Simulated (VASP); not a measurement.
# Sn in VASP: a series of runs

Sn is run at these levels: r2SCAN; tasks: single point.

All numbers are computed with VASP 6.6.1; they aren't measurements. Logs are shortened: lines on timing, memory, paths and dates and some standing lists are left out, and cuts for length are marked.

## Step 1: The cell of the first run

The typed cell holds 1 atom: a = 3.266 Å, b = 3.265 Å, c = 3.265 Å, α = 109.47°, β = 109.50°, γ = 109.44°.

This isn't the form of Sn at room conditions, which is tetragonal (white tin).

## Step 2: Single point, r2SCAN

POSCAR

```
Sn
1.0
   -1.8851511052      1.8850560606      1.8864229545
    1.8853959425     -1.8843568206      1.8859309841
    1.8852132816      1.8844146286     -1.8856671124
Sn
1
Direct
    0.0000000000      0.0000000000      0.0000000000
```

INCAR.step1

```
PREC = Accurate ; ENCUT = 520
ISMEAR = 0 ; SIGMA = 0.15
LREAL = False ; LASPH = True
NELM = 100 ; NBANDS = 13
GGA = PE ; ALGO = Normal
EDIFF = 1E-4 ; LWAVE = True
LCHARG = False
```

INCAR.step2

```
PREC = Accurate ; ENCUT = 520
EDIFF = 1E-6 ; ISMEAR = 0
SIGMA = 0.15 ; LREAL = False
LASPH = True ; NELM = 100
ALGO = Normal ; ISIF = 2
LWAVE = False ; LCHARG = True
METAGGA = R2SCAN ; LMIXTAU = True
LELF = True ; LVHAR = True
NBANDS = 13 ; ISTART = 1
```

KPOINTS

```
Automatic mesh
0
Gamma
  12 12 12
```

Potentials or basis: VASP PAW PBE potentials, release 64 (Sn_d).

Started as:

```console
cat potpaw_PBE.64/Sn_d/POTCAR > POTCAR
cp INCAR.step1 INCAR
mpirun -np 1 vasp_std > vasp.out
cp INCAR.step2 INCAR
mpirun -np 1 vasp_std > vasp.out
```

OUTCAR:

```text
PREC = Accurate
   ENCUT = 520
   EDIFF = 1E-6
   ISMEAR = 0
   LREAL = False
   LASPH = True
   NELM = 100
   ISIF = 2
   METAGGA = R2SCAN
   ISTART = 1

 ion  position               nearest neighbor table
   1  0.000  0.000  0.000-

  LATTYP: Found a triclinic cell.
 ALAT       =     3.2658571010
 B/A-ratio  =     1.6325138283
 C/A-ratio  =     1.9155614291
 COS(alpha) =     0.0000317980
 COS(beta)  =     0.5225075991
 COS(gamma) =     0.8163593843

  Lattice vectors:

 A1 = (   1.8851511052,  -1.8850560606,  -1.8864229545)
 A2 = (   3.7705470477,  -3.7694128812,  -0.0004919704)
 A3 = (  -1.8857029562,  -1.8858131086,  -5.6590407648)

Analysis of symmetry for initial positions (statically):
=====================================================================
 Subroutine PRICEL returns:
 Original cell was already a primitive cell.

 Routine SETGRP: Setting up the symmetry group for a
 triclinic supercell.

 Subroutine GETGRP returns: Found  2 space group operations
 (whereof  2 operations were pure point group operations)
 out of a pool of  2 trial point group operations.

The static configuration has the point symmetry S_2 .

Analysis of symmetry for dynamics (positions and initial velocities):
=====================================================================
 Subroutine PRICEL returns:
 Original cell was already a primitive cell.

 Routine SETGRP: Setting up the symmetry group for a
 triclinic supercell.

 Subroutine GETGRP returns: Found  2 space group operations
 (whereof  2 operations were pure point group operations)
 out of a pool of  2 trial point group operations.

The dynamic configuration has the point symmetry S_2 .

 Subroutine INISYM returns: Found  2 space group operations
 (whereof  2 operations are pure point group operations),
 and found     1 'primitive' translations

----------------------------------------------------------------------------------------

                                     Primitive cell

  volume of cell :      26.8086

  direct lattice vectors                    reciprocal lattice vectors
    -1.885151105  1.885056061  1.886422954    -0.000022614  0.265236092  0.265037310
     1.885395942 -1.884356821  1.885930984     0.265190583 -0.000057525  0.265069272
     1.885213282  1.884414629 -1.885667112     0.265205070  0.265284875 -0.000066386

  length of vectors
     3.265857101  3.265310730  3.265086227     0.374959946  0.374950354  0.375113047

  position of ions in fractional coordinates (direct lattice)
     0.000000000  0.000000000  0.000000000

  ion indices of the primitive-cell ions
   primitive index   ion index
                 1           1

----------------------------------------------------------------------------------------

 KPOINTS: Automatic mesh

Automatic generation of k-mesh.
 Grid dimensions read from file:
 generate k-points for:   12   12   12

 Generating k-lattice:

  Cartesian coordinates                     Fractional coordinates (reciprocal lattice)
    -0.000001885  0.022103008  0.022086443     0.083333333 -0.000000000  0.000000000
     0.022099215 -0.000004794  0.022089106     0.000000000  0.083333333  0.000000000
     0.022100422  0.022107073 -0.000005532     0.000000000 -0.000000000  0.083333333

  Length of vectors
     0.031246662  0.031245863  0.031259421

  Shift w.r.t. Gamma in fractional coordinates (k-lattice)
     0.000000000  0.000000000  0.000000000

 Subroutine IBZKPT returns following result:
 ===========================================

 Found    868 irreducible k-points:

 Following reciprocal coordinates:
            Coordinates               Weight
  0.000000  0.000000  0.000000      1.000000
  0.083333  0.000000 -0.000000      2.000000
  0.166667  0.000000 -0.000000      2.000000
  0.250000 -0.000000  0.000000      2.000000
  0.333333  0.000000 -0.000000      2.000000
  0.416667  0.000000 -0.000000      2.000000
[... 16 lines left out ...]
  0.250000  0.166667  0.000000      2.000000
  0.333333  0.166667 -0.000000      2.000000
 [... further k-points ...]
   k-points           NKPTS =    868   k-points in BZ     NKDIM =    868   number of bands    NBANDS=     13
   number of dos      NEDOS =    301   number of ions     NIONS =      1
   total plane-waves  NPLWV =  13824
   dimension x,y,z NGX =    24 NGY =   24 NGZ =   24
   dimension x,y,z NGXF=    48 NGYF=   48 NGZF=   48
   ions per type =               1
   NGX,Y,Z   is equivalent  to a cutoff of  12.22, 12.22, 12.22 a.u.
   NGXF,Y,Z  is equivalent  to a cutoff of  24.43, 24.44, 24.44 a.u.
 SYSTEM =  unknown system
   PREC   = accura    normal or accurate (medium, high low for compatibility)
   ISTART =      1    job   : 0-new  1-cont  2-samecut
   ICHARG =      0    charge: 1-file 2-atom 10-const
   ISPIN  =      1    spin polarized calculation?
   LNONCOLLINEAR =      F non collinear calculations
   LSORBIT =      F    spin-orbit coupling
   LASPH  =      T    aspherical Exc in radial PAW
   ENCUT  =  520.0 eV  38.22 Ry    6.18 a.u.   6.07  6.07  6.07*2*pi/ulx,y,z
   NELM   =    100;   NELMIN=  2; NELMDL=  0     # of ELM steps
   EDIFF  = 0.1E-05   stopping-criterion for ELM
   LREAL  =      F    real-space projection
   EDIFFG = 0.1E-04   stopping-criterion for IOM
   NSW    =      0    number of steps for IOM
   IBRION =     -1    ionic relax: 0-MD 1-quasi-New 2-CG
   NFREE  =      0    steps in history (QN), initial steepest desc. (CG)
   ISIF   =      2    stress and relaxation
   ISYM   =      2    0-nonsym 1-usesym 2-fastsym
   POTIM  = 0.5000    time-step for ionic-motion
   TEBEG  =    0.0;   TEEND  =   0.0 temperature during run
   PSTRESS=    0.0 pullay stress
   NELECT =      14.0000    total number of electrons
   NUPDOWN=      -1.0000    fix difference up-down
   EMIN   =  10.00;   EMAX   =-10.00  energy-range for DOS
   EFERMI =   0.00;   METHOD = LEGACY
   ISMEAR =     0;   SIGMA  =   0.15  broadening in eV -4-tet -1-fermi 0-gaus
   EFERMI_NEDOS =   21; number of points for ismear=-14 and -15
   IALGO  =     38    algorithm
   IMIX   =      4    mixing-type and parameters
     AMIX     =   0.40;   BMIX     =  1.00
     AMIX_MAG =   1.60;   BMIX_MAG =  1.00
  volume/ion in A,a.u.               =      26.81       180.91
  Fermi-wavevector in a.u.,A,eV,Ry     =   1.318336  2.491294 23.647055  1.738009
  Thomas-Fermi vector in A             =   2.448313
   LORBIT       =      0    0 simple, 1 ext, 2 COOP (PROOUT), +10 PAW based schemes
   METAGGA = R2SCAN    functional components
   LHFCALC =     F    Hartree Fock is set to
   AEXX    =    0.0000 exact exchange contribution
   IVDW    =     0    specifies the selected vdW correction
   LEPSILON=     F    determine dielectric tensor
   LRPA    =     F    only Hartree local field effects (RPA)
 non-spin polarized calculation
 Gauss-broadening in eV      SIGMA  =   0.15
  energy-cutoff  :      520.00
  volume of cell :       26.81
 maximum number of plane-waves:       736
   NGX = 13   NGY = 13   NGZ = 13

 number of electron      13.9999991 magnetization

 Free energy of the ion-electron system (eV)
  ---------------------------------------------------
  ext. energy  EPLUGINS =         0.00000000
  ---------------------------------------------------
  free energy    TOTEN  =       -24.50690968 eV

  energy without entropy =      -24.50209173  energy(sigma->0) =      -24.50450070

 E-fermi :   8.2621     XC(G=0): -11.3396

 val. band max:        8.2340337728   @ k =  -0.4167  -0.4167   0.4167
 cond. band min:       8.2910555926   @ k =   0.1667  -0.4167   0.0833
 fundamental gap:      0.0570218198
 Fermi energy:         8.2620920114

 k-point     1 :       0.0000    0.0000    0.0000
  band No.  band energies     occupation
      1     -14.0825      2.00000
      2     -14.0823      2.00000
      3     -14.0820      2.00000
      4     -13.9233      2.00000
      5     -13.9230      2.00000
      6      -3.5581      2.00000
      7      16.7674      0.00000
      8      16.7733      0.00000
      9      16.7772      0.00000
     10      21.1306      0.00000
     11      21.1381      0.00000
     12      21.1430      0.00000
     13      21.5245      0.00000

 k-point     2 :       0.0833    0.0000   -0.0000
  band No.  band energies     occupation
      1     -14.0859      2.00000
      2     -14.0773      2.00000
      3     -14.0657      2.00000
      4     -13.9271      2.00000
      5     -13.9238      2.00000
      6      -3.3960      2.00000
      7      15.4044      0.00000
      8      16.1172      0.00000
      9      16.5668      0.00000
     10      19.7170      0.00000
     11      19.9301      0.00000
     12      20.8511      0.00000
     13      22.3653      0.00000

 k-point     3 :       0.1667    0.0000   -0.0000
  band No.  band energies     occupation
      1     -14.0955      2.00000
      2     -14.0654      2.00000
      3     -14.0204      2.00000
      4     -13.9365      2.00000
      5     -13.9253      2.00000
      6      -2.9088      2.00000
      7      12.6961      0.00000
      8      14.8798      0.00000
      9      15.9935      0.00000
     10      18.6282      0.00000
     11      18.8146      0.00000
     12      20.8375      0.00000
     13      22.8635      0.00000
[... 305 lines left out ...]
 k-point    23 :       0.2500    0.1667    0.0000
  band No.  band energies     occupation
      1     -14.1033      2.00000
      2     -14.0444      2.00000
      3     -13.9491      2.00000
      4     -13.9374      2.00000
      5     -13.8926      2.00000
      6      -0.4881      2.00000
      7       7.4550      2.00000
      8       9.9779      0.00000
      9      13.4788      0.00000
     10      18.4871      0.00000
     11      20.0142      0.00000
     12      22.0778      0.00000
     13      25.6082      0.00000

 k-point    24 :       0.3333    0.1667   -0.0000
  band No.  band energies     occupation
      1     -14.1092      2.00000
      2     -14.0394      2.00000
      3     -13.9427      2.00000
      4     -13.9385      2.00000
      5     -13.8663      2.00000
      6       0.8843      2.00000
      7       5.2884      2.00000
      8       9.3378      0.00000
      9      13.0514      0.00000
     10      18.1627      0.00000
     11      20.9176      0.00000
     12      22.0681      0.00000
     13      24.6942      0.00000

 [... further k-points ...]

------------------------ aborting loop because EDIFF is reached ----------------------------------------

  FORCE on cell =-STRESS in cart. coord.  units (eV):
  Direction    XX          YY          ZZ          XY          YZ          ZX
  --------------------------------------------------------------------------------------
  -------------------------------------------------------------------------------------
  Total        0.0041021      0.0057389      0.0017599     -0.0001346     -0.0023795     -0.0007902
  in kB        0.2451555      0.3429791      0.1051796     -0.0080457     -0.1422091     -0.0472228
  external PRESSURE =       0.2311047 kB  Pullay stress =       0.0000000 kB

 VOLUME and BASIS-vectors are now :
 -----------------------------------------------------------------------------
  energy-cutoff  :      520.00
  volume of cell :       26.81
      direct lattice vectors                 reciprocal lattice vectors
    -1.885151105  1.885056061  1.886422954    -0.000022614  0.265236092  0.265037310
     1.885395942 -1.884356821  1.885930984     0.265190583 -0.000057525  0.265069272
     1.885213282  1.884414629 -1.885667112     0.265205070  0.265284875 -0.000066386

 POSITION                                       TOTAL-FORCE (eV/Angst)
 -----------------------------------------------------------------------------------
      0.00000      0.00000      0.00000         0.000000      0.000000      0.000000
 -----------------------------------------------------------------------------------
    total drift:                                0.000000      0.000000      0.000000

  FREE ENERGIE OF THE ION-ELECTRON SYSTEM (eV)
  ---------------------------------------------------
  free  energy   TOTEN  =       -24.5069096796 eV

  energy  without entropy=      -24.5020917295  energy(sigma->0) =      -24.50450070
```

Run time: 3.6 min. Hardware: 1 thread of Intel Xeon 6975P-C (Granite Rapids), shared host; peak memory 0.37 GiB.

Results:

- Free energy: -24.5069 eV
- Pressure: 0.0 GPa
- Band gap on the k mesh: zero (bands 7 and 8 overlap by 11.23 eV)

Caveat: the PAW data sets were made with another functional, which shifts forces and pressure a little; spin-orbit coupling is left out, which moves the levels of the heavy elements.

## Step 3: Single point, r2SCAN

This run uses another cell than the first one, of 27.05 Å³/atom.

POSCAR

```
Sn
1.0
   -1.8474379594      1.9287649862      1.9022407685
    1.8854265413     -1.8645214659      1.8759858301
    1.8691065797      1.8861900863     -1.8379972482
Sn
1
Direct
    0.0000000000      0.0000000000      0.0000000000
```

INCAR.step1

```
SYSTEM = Sn
  ALGO = Normal
  EDIFF = 1E-4
  ENCUT = 520
  GGA = PE
  ISMEAR = 0
  LASPH = .True.
  LCHARG = .False.
  LREAL = .False.
  LWAVE = .True.
  NBANDS = 13
  NELM = 100
  PREC = Accurate
  SIGMA = 0.15
```

INCAR.step2

```
SYSTEM = Sn
  ALGO = Normal
  EDIFF = 1E-6
  ENCUT = 520
  ISIF = 2
  ISMEAR = 0
  ISTART = 1
  LASPH = .True.
  LCHARG = .True.
  LELF = .True.
  LMIXTAU = .True.
  LREAL = .False.
  LVHAR = .True.
  LWAVE = .False.
  METAGGA = R2SCAN
  NBANDS = 13
  NELM = 100
  PREC = Accurate
  SIGMA = 0.15
```

KPOINTS

```
k-points
0
Gamma
  12 12 12
  0 0 0
```

Potentials or basis: VASP PAW PBE potentials, release 64 (Sn_d).

Started as:

```console
cat potpaw_PBE.64/Sn_d/POTCAR > POTCAR
cp INCAR.step1 INCAR
mpirun -np 1 vasp_std > vasp.out
cp INCAR.step2 INCAR
mpirun -np 1 vasp_std > vasp.out
```

Wall time 4 min (1 thread of Intel Xeon 6975P-C (Granite Rapids), shared host); peak memory 0.37 GiB.

Results (log left out):

| Property | Result |
| --- | --- |
| Free energy | -24.5035 eV |
| Pressure | -0.3 GPa |
| Band gap on the k mesh | zero (bands 7 and 8 overlap by 10.67 eV) |

Stress tensor (GPa, compression positive):
```
-0.20  0.10 -0.23
 0.10 -0.33 -0.60
-0.23 -0.60 -0.27
```

Levels at points of the mesh, in eV from the Fermi level:
```tsv
k point	band 3	band 4	band 5	band 6	band 7	band 8	band 9	band 10	band 11	band 12
(0.00, 0.00, 0.00)	-22.27	-22.14	-22.13	-11.71	7.99	8.54	8.76	12.72	12.84	12.95
(0.50, 0.00, 0.00)	-22.15	-22.14	-22.06	-7.01	-4.82	4.12	6.12	8.81	9.03	16.18
(0.00, 0.50, 0.00)	-22.14	-22.14	-22.05	-6.78	-4.76	3.78	5.81	8.34	8.83	16.49
(0.50, 0.50, 0.00)	-22.15	-22.15	-22.04	-6.59	-4.71	3.54	5.98	7.99	9.15	15.74
(0.00, 0.00, 0.50)	-22.15	-22.14	-22.05	-6.77	-4.76	3.85	5.93	8.55	8.84	16.02
(0.50, 0.00, 0.50)	-22.15	-22.15	-22.04	-6.44	-4.66	3.38	5.73	7.88	8.84	15.97
(0.00, 0.50, 0.50)	-22.16	-22.15	-22.04	-6.44	-4.68	3.53	5.92	8.19	8.89	15.32
(0.50, 0.50, 0.50)	-22.09	-22.06	-22.05	-2.31	-0.88	-0.59	-0.36	4.11	4.22	18.96
```

Caveat: the PAW data sets were made with another functional, which shifts forces and pressure a little; spin-orbit coupling is left out, which moves the levels of the heavy elements.

The gap in the log of VASP goes by the Fermi energy; the results here count the filled bands.